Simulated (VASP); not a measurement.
# Nb2SnSe (P-6m2) in VASP: single point with PBE

Aim: the single point of Nb2SnSe with PBE.

All numbers are computed with VASP 6.6.1; they aren't measurements. Logs are shortened: lines on timing, memory, paths and dates and some standing lists are left out, and cuts for length are marked.

### 1 The cell of the first run

Symmetry: P-6m2, No. 187, hexagonal system. Conventional cell: a = 3.402 Å, b = 3.402 Å, c = 7.723 Å, α = 90.00°, β = 90.00°, γ = 120.00°. Nb (site symmetry 3m) has 3 Se at 2.63 Å and 3 Sn at 2.88 Å and 7 Nb at 3.40 to 3.51 Å within 3.6 Å. Sn (site symmetry -6m2) has 6 Nb at 2.88 Å and 6 Sn at 3.40 Å within 3.8 Å. Within 3.5 Å of Se (site symmetry -6m2) lie 6 Nb at 2.63 Å and 6 Se at 3.40 Å.

The cell was generated, and may not be a known phase.

### 2 Single point, PBE, collinear spin, zero start

File INCAR:

```
SYSTEM = Nb2SnSe
ALGO     = Normal         ! electronic algorithm
EDIFF    = 1E-6           ! SCF threshold, eV
ENCUT    = 500            ! plane-wave cutoff, eV
GGA      = PE             ! functional
GGA_COMPAT= .FALSE.      
ISIF     = 2              ! what is computed and relaxed
ISMEAR   = 0              ! smearing method
ISPIN    = 2              ! spin polarisation
LASPH    = .TRUE.         ! aspherical terms in the spheres
LCHARG   = .FALSE.        ! write CHGCAR
LMAXMIX  = 4              ! l up to which the mixer works
LORBIT   = 11             ! projections on sites
LREAL    = .FALSE.        ! projectors in reciprocal space
LWAVE    = .FALSE.        ! write WAVECAR
MAGMOM   = 0 0 0 0        ! initial moments
NBANDS   = 35             ! bands
NELM     = 200            ! most SCF steps
PREC     = Accurate       ! precision mode
SIGMA    = 0.1            ! smearing width, eV
```

File KPOINTS:

```
k-points
0
G
  6 6 2
  0 0 0
```

File POSCAR:

```
Nb2SnSe
1.0
    3.4020088507      0.0000000000      0.0000000000
   -1.7010044253      2.9462260886      0.0000000000
    0.0000000000      0.0000000000      7.7230445539
Nb Sn Se
2 1 1
Direct
    0.3333333333      0.6666666667      0.7269685724
    0.3333333333      0.6666666667      0.2730314276
    0.6666666667      0.3333333333      0.0000000000
    0.0000000000      0.0000000000      0.5000000000
```

Potentials or basis: VASP PAW PBE potentials, release 64 (Nb_sv, Sn_d, Se).

Launch:

```sh
> cat potpaw_PBE.64/Nb_sv/POTCAR potpaw_PBE.64/Sn_d/POTCAR potpaw_PBE.64/Se/POTCAR > POTCAR
> mpirun -np 1 vasp_std > vasp.out
```

OUTCAR:

```text
SYSTEM = Nb2SnSe
   EDIFF = 1E-6
   ENCUT = 500
   GGA = PE
   ISIF = 2
   ISMEAR = 0
   ISPIN = 2
   LASPH = .TRUE.
   LORBIT = 11
   LREAL = .FALSE.
   NELM = 200
   PREC = Accurate

 ion  position               nearest neighbor table
   1  0.333  0.667  0.727-   4 2.63   4 2.63   4 2.63   3 2.88   3 2.88   3 2.88
   2  0.333  0.667  0.273-   4 2.63   4 2.63   4 2.63   3 2.88   3 2.88   3 2.88
   3  0.667  0.333  0.000-   1 2.88   2 2.88   1 2.88   2 2.88   1 2.88   2 2.88
   4  0.000  0.000  0.500-   1 2.63   2 2.63   1 2.63   2 2.63   1 2.63   2 2.63

  LATTYP: Found a hexagonal cell.
 ALAT       =     3.4020088507
 C/A-ratio  =     2.2701424049

  Lattice vectors:

 A1 = (   3.4020088507,   0.0000000000,   0.0000000000)
 A2 = (  -1.7010044253,   2.9462260886,   0.0000000000)
 A3 = (   0.0000000000,   0.0000000000,   7.7230445539)

Analysis of symmetry for initial positions (statically):
=====================================================================
 Subroutine PRICEL returns:
 Original cell was already a primitive cell.

 Routine SETGRP: Setting up the symmetry group for a
 hexagonal supercell.

 Subroutine GETGRP returns: Found 12 space group operations
 (whereof 12 operations were pure point group operations)
 out of a pool of 24 trial point group operations.

The static configuration has the point symmetry D_3h.

Analysis of symmetry for dynamics (positions and initial velocities):
=====================================================================
 Subroutine PRICEL returns:
 Original cell was already a primitive cell.

 Routine SETGRP: Setting up the symmetry group for a
 hexagonal supercell.

 Subroutine GETGRP returns: Found 12 space group operations
 (whereof 12 operations were pure point group operations)
 out of a pool of 24 trial point group operations.

The dynamic configuration has the point symmetry D_3h.

Analysis of structural, dynamic, and magnetic symmetry:
=====================================================================
 Subroutine PRICEL returns:
 Original cell was already a primitive cell.

 Routine SETGRP: Setting up the symmetry group for a
 hexagonal supercell.

 Subroutine GETGRP returns: Found 12 space group operations
 (whereof 12 operations were pure point group operations)
 out of a pool of 24 trial point group operations.

The overall configuration has the point symmetry D_3h.

 Subroutine INISYM returns: Found 12 space group operations
 (whereof 12 operations are pure point group operations),
 and found     1 'primitive' translations

----------------------------------------------------------------------------------------

                                     Primitive cell

  volume of cell :      77.4087

  direct lattice vectors                    reciprocal lattice vectors
     3.402008851  0.000000000  0.000000000     0.293943974  0.169708632  0.000000000
    -1.701004425  2.946226089  0.000000000     0.000000000  0.339417265  0.000000000
     0.000000000  0.000000000  7.723044554     0.000000000  0.000000000  0.129482614

  length of vectors
     3.402008851  3.402008851  7.723044554     0.339417265  0.339417265  0.129482614

  position of ions in fractional coordinates (direct lattice)
     0.333333333  0.666666667  0.726968572
     0.333333333  0.666666667  0.273031428
     0.666666667  0.333333333  0.000000000
     0.000000000  0.000000000  0.500000000

  ion indices of the primitive-cell ions
   primitive index   ion index
                 1           1
                 2           2
                 3           3
                 4           4

----------------------------------------------------------------------------------------

 KPOINTS: k-points

Automatic generation of k-mesh.
 Grid dimensions read from file:
 generate k-points for:    6    6    2

 Generating k-lattice:

  Cartesian coordinates                     Fractional coordinates (reciprocal lattice)
     0.048990662  0.028284772  0.000000000     0.166666667 -0.000000000  0.000000000
     0.000000000  0.056569544  0.000000000     0.000000000  0.166666667  0.000000000
     0.000000000  0.000000000  0.064741307     0.000000000  0.000000000  0.500000000

  Length of vectors
     0.056569544  0.056569544  0.064741307

  Shift w.r.t. Gamma in fractional coordinates (k-lattice)
     0.000000000  0.000000000  0.000000000

 Subroutine IBZKPT returns following result:
 ===========================================

 Found     14 irreducible k-points:

 Following reciprocal coordinates:
            Coordinates               Weight
  0.000000  0.000000  0.000000      1.000000
  0.166667 -0.000000  0.000000      6.000000
  0.333333  0.000000  0.000000      6.000000
  0.500000  0.000000  0.000000      3.000000
  0.166667  0.166667  0.000000      6.000000
  0.333333  0.166667  0.000000     12.000000
  0.333333  0.333333  0.000000      2.000000
  0.000000  0.000000  0.500000      1.000000
  0.166667 -0.000000  0.500000      6.000000
  0.333333  0.000000  0.500000      6.000000
  0.500000  0.000000  0.500000      3.000000
  0.166667  0.166667  0.500000      6.000000
  0.333333  0.166667  0.500000     12.000000
  0.333333  0.333333  0.500000      2.000000
   k-points           NKPTS =     14   k-points in BZ     NKDIM =     14   number of bands    NBANDS=     35
   number of dos      NEDOS =    301   number of ions     NIONS =      4
   total plane-waves  NPLWV =  43904
   dimension x,y,z NGX =    28 NGY =   28 NGZ =   56
   dimension x,y,z NGXF=    56 NGYF=   56 NGZF=  112
   ions per type =               2   1   1
   NGX,Y,Z   is equivalent  to a cutoff of  13.68, 13.68, 12.05 a.u.
   NGXF,Y,Z  is equivalent  to a cutoff of  27.37, 27.37, 24.11 a.u.
 SYSTEM =  Nb2SnSe
   PREC   = accura    normal or accurate (medium, high low for compatibility)
   ISTART =      0    job   : 0-new  1-cont  2-samecut
   ICHARG =      2    charge: 1-file 2-atom 10-const
   ISPIN  =      2    spin polarized calculation?
   LNONCOLLINEAR =      F non collinear calculations
   LSORBIT =      F    spin-orbit coupling
   LASPH  =      T    aspherical Exc in radial PAW
   ENCUT  =  500.0 eV  36.75 Ry    6.06 a.u.   6.20  6.20 14.08*2*pi/ulx,y,z
   NELM   =    200;   NELMIN=  2; NELMDL= -5     # of ELM steps
   EDIFF  = 0.1E-05   stopping-criterion for ELM
   LREAL  =      F    real-space projection
   EDIFFG = 0.1E-04   stopping-criterion for IOM
   NSW    =      0    number of steps for IOM
   IBRION =     -1    ionic relax: 0-MD 1-quasi-New 2-CG
   NFREE  =      0    steps in history (QN), initial steepest desc. (CG)
   ISIF   =      2    stress and relaxation
   ISYM   =      2    0-nonsym 1-usesym 2-fastsym
   POTIM  = 0.5000    time-step for ionic-motion
   TEBEG  =    0.0;   TEEND  =   0.0 temperature during run
   PSTRESS=    0.0 pullay stress
   NELECT =      46.0000    total number of electrons
   NUPDOWN=      -1.0000    fix difference up-down
   EMIN   =  10.00;   EMAX   =-10.00  energy-range for DOS
   EFERMI =   0.00;   METHOD = LEGACY
   ISMEAR =     0;   SIGMA  =   0.10  broadening in eV -4-tet -1-fermi 0-gaus
   EFERMI_NEDOS =   21; number of points for ismear=-14 and -15
   IALGO  =     38    algorithm
   IMIX   =      4    mixing-type and parameters
     AMIX     =   0.40;   BMIX     =  1.00
     AMIX_MAG =   1.60;   BMIX_MAG =  1.00
  volume/ion in A,a.u.               =      19.35       130.60
  Fermi-wavevector in a.u.,A,eV,Ry     =   1.376356  2.600936 25.774273  1.894356
  Thomas-Fermi vector in A             =   2.501608
   LORBIT       =     11    0 simple, 1 ext, 2 COOP (PROOUT), +10 PAW based schemes
   GGA     = PE    functional components
   LHFCALC =     F    Hartree Fock is set to
   AEXX    =    0.0000 exact exchange contribution
   IVDW    =     0    specifies the selected vdW correction
   LEPSILON=     F    determine dielectric tensor
   LRPA    =     F    only Hartree local field effects (RPA)
 spin polarized calculation
 Gauss-broadening in eV      SIGMA  =   0.10
  energy-cutoff  :      500.00
  volume of cell :       77.41
 maximum number of plane-waves:      1997
 NGX is ok and might be reduce to    28

 number of electron      45.9999998 magnetization       0.0000923

 number of electron      45.9999998 magnetization      -0.0000858

 Free energy of the ion-electron system (eV)
  ---------------------------------------------------
  ext. energy  EPLUGINS =         0.00000000
  ---------------------------------------------------
  free energy    TOTEN  =       -28.97793141 eV

  energy without entropy =      -28.95395876  energy(sigma->0) =      -28.96594508

 E-fermi :  10.4156     XC(G=0): -11.7282

 val. band max:       10.4087114372   @ k =   0.3333   0.1667   0.0000
 cond. band min:      10.4617368540   @ k =   0.1667  -0.0000   0.5000
 fundamental gap:      0.0530254168
 Fermi energy:        10.4156097850

 spin component 1

 k-point     1 :       0.0000    0.0000    0.0000
  band No.  band energies     occupation
      1     -44.9077      1.00000
      2     -44.9018      1.00000
      3     -21.2040      1.00000
      4     -21.0798      1.00000
      5     -20.8216      1.00000
      6     -20.8216      1.00000
[... 521 lines left out ...]
     34      17.2003      0.00000
     35      17.5563      0.00000
 Fermi energy:        10.4156097850

 spin component 2

 k-point     1 :       0.0000    0.0000    0.0000
  band No.  band energies     occupation
      1     -44.9078      1.00000
      2     -44.9018      1.00000
      3     -21.2040      1.00000
      4     -21.0798      1.00000
      5     -20.8216      1.00000
      6     -20.8216      1.00000
[... 521 lines left out ...]
     34      17.2003      0.00000
     35      17.5562      0.00000

------------------------ aborting loop because EDIFF is reached ----------------------------------------

  FORCE on cell =-STRESS in cart. coord.  units (eV):
  Direction    XX          YY          ZZ          XY          YZ          ZX
  --------------------------------------------------------------------------------------
  -------------------------------------------------------------------------------------
  Total       -0.4922051     -0.4922051      0.4849173     -0.0000000      0.0000000      0.0000000
  in kB      -10.1874779    -10.1874779     10.0366367     -0.0000000      0.0000000      0.0000000
  external PRESSURE =      -3.4461064 kB  Pullay stress =       0.0000000 kB

 VOLUME and BASIS-vectors are now :
 -----------------------------------------------------------------------------
  energy-cutoff  :      500.00
  volume of cell :       77.41
      direct lattice vectors                 reciprocal lattice vectors
     3.402008851  0.000000000  0.000000000     0.293943974  0.169708632  0.000000000
    -1.701004425  2.946226089  0.000000000     0.000000000  0.339417265  0.000000000
     0.000000000  0.000000000  7.723044554     0.000000000  0.000000000  0.129482614

 POSITION                                       TOTAL-FORCE (eV/Angst)
 -----------------------------------------------------------------------------------
     -0.00000      1.96415      5.61441         0.000000     -0.000000     -0.320580
     -0.00000      1.96415      2.10863         0.000000      0.000000      0.320580
      1.70100      0.98208      0.00000        -0.000000      0.000000      0.000000
      0.00000      0.00000      3.86152         0.000000     -0.000000      0.000000
 -----------------------------------------------------------------------------------
    total drift:                                0.000000     -0.000000     -0.000000

  FREE ENERGIE OF THE ION-ELECTRON SYSTEM (eV)
  ---------------------------------------------------
  free  energy   TOTEN  =       -28.9779314069 eV

  energy  without entropy=      -28.9539587618  energy(sigma->0) =      -28.96594508

 total charge

# of ion       s       p       d       tot
------------------------------------------
    1        2.132   5.986   2.519  10.637
    2        2.132   5.986   2.519  10.637
    3        1.151   1.296  10.023  12.469
    4        1.428   2.408   0.123   3.959
--------------------------------------------------
tot          6.842  15.676  15.184  37.702

 magnetization (x)

# of ion       s       p       d       tot
------------------------------------------
    1       -0.000   0.000  -0.000  -0.000
    2       -0.000   0.000  -0.000  -0.000
    3        0.000   0.000  -0.000   0.000
    4        0.000   0.000  -0.000   0.000
--------------------------------------------------
tot          0.000   0.000  -0.000  -0.000
```

Run time: 82 s. Hardware: 1 thread of Intel Xeon 8481C, shared host; peak memory 0.26 GiB.

What came out:

| Item | Value |
| --- | --- |
| Free energy | -28.9779 eV |
| Pressure | -0.3 GPa |
| Largest force | 0.321 eV/Å |
| Band gap on the k mesh | zero (filled and empty bands overlap) |
| Net moment | 0.00 μB per cell |
| Valence electrons inside the program's atomic spheres | Nb 10.64; Sn 12.47; Se 3.96 |

Forces in eV/Å, atoms in the order of the input:
```
Nb   0.000  0.000 -0.321
Nb   0.000  0.000  0.321
Sn   0.000  0.000  0.000
Se   0.000  0.000  0.000
```

Caveat: the k points lie up to 0.41 Å⁻¹ apart, too coarse for converged energies and pressures of a metal; spin-orbit coupling is left out, which moves the levels of the heavy elements.

The gap in the log of VASP goes by the Fermi energy; the results here count the filled bands.